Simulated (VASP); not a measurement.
Crystal: FeO.

```
Fe O
1.0
    -1.63353    1.63353    2.12425
     1.63353   -1.63353    2.12425
     1.63353    1.63353   -2.12425
Fe O
1 1
Direct
  0.00000 0.00000 0.00000
  0.50000 0.50000 0.00000
```

Base run:

```yaml
Program: VASP 6.6.1
Functional: PBEsol
Potentials_or_basis: VASP PAW PBE potentials, release 64 (Fe, O)
Cutoff: 520 eV
k_mesh: 12 × 12 × 12
Occupations: fermi-dirac, width 0.05 eV
Spin: collinear spin, ferromagnetic start
Starting_moments: "[3.0, 0.0] μB"
```

Its results: band gap on the k mesh zero (filled and empty bands overlap); pressure -22.4 GPa; net moment 4.01 μB per cell; site moments Fe +3.62; O +0.29 μB.

Q: The run is repeated on the same cell with these changes: functional from PBEsol to r2SCAN; cutoff from 520 eV to 660 eV. What comes out?

A: Band gap on the k mesh zero (filled and empty bands overlap); pressure -19.7 GPa; net moment 4.00 μB per cell; site moments Fe +3.68; O +0.26 μB.

Caveats: the cell stands under tension; the PAW data sets were made with another functional, which shifts forces and pressure a little; a cell with one magnetic atom can't hold antiferromagnetic order, which such compounds often take; semilocal functionals often make such compounds metallic where correlation or magnetic order opens a gap, which also shifts bond lengths.

Wall-clock times with 2 atoms in the input: PBEsol single point, 1.8 min on one MPI rank of AMD EPYC 7R13 (Zen 3); r2SCAN single point, 27 min on one MPI rank of virtual AMD Turin. Launch command: `mpirun -np 1 vasp_std > vasp.out`. Each time covers all that its run computed. The hosts were shared with other jobs, which can slow a run.
